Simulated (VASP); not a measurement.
Sr2SO:

```
Sr S O
1.0
     4.04324    0.00000    0.00000
     0.00000    4.04324    0.00000
     0.00000    0.00000    5.71800
Sr S O
2 1 1
Direct
  0.50000 0.50000 0.50000
  0.00000 0.00000 0.00000
  0.00000 0.00000 0.50000
  0.50000 0.50000 0.00000
```

Base run:

```yaml
Program: VASP 6.6.1
Functional: PBE-based screened hybrid with 25 % exact exchange
Potentials_or_basis: VASP PAW PBE potentials, release 64 (Sr_sv, S, O)
Cutoff: 520 eV
k_mesh: 4 × 4 × 3
Occupations: fermi-dirac, width 0.05 eV
Spin: no spin polarisation
```

Its results: band gap on the k mesh 3.39 eV; pressure -1.0 GPa.

The run is repeated on the same cell with these changes: functional from PBE-based screened hybrid with 25 % exact exchange to PBE-based screened hybrid with 35 % exact exchange; share of exact exchange from 0.25 to 0.35. What comes out?

Band gap on the k mesh 3.90 eV; pressure -1.4 GPa.

Caveats: the PAW data sets were made with another functional, which shifts forces and pressure a little.

A k mesh can miss the band edges.

Of two timed runs behind this (inputs of 4 atoms), the shorter took 28 min of wall time and the longer 30 min, on one MPI rank of Intel Xeon (Emerald Rapids) or Intel Xeon 8481C. Launch command: `mpirun -np 1 vasp_std > vasp.out`. The hosts were shared with other jobs, which can slow a run.
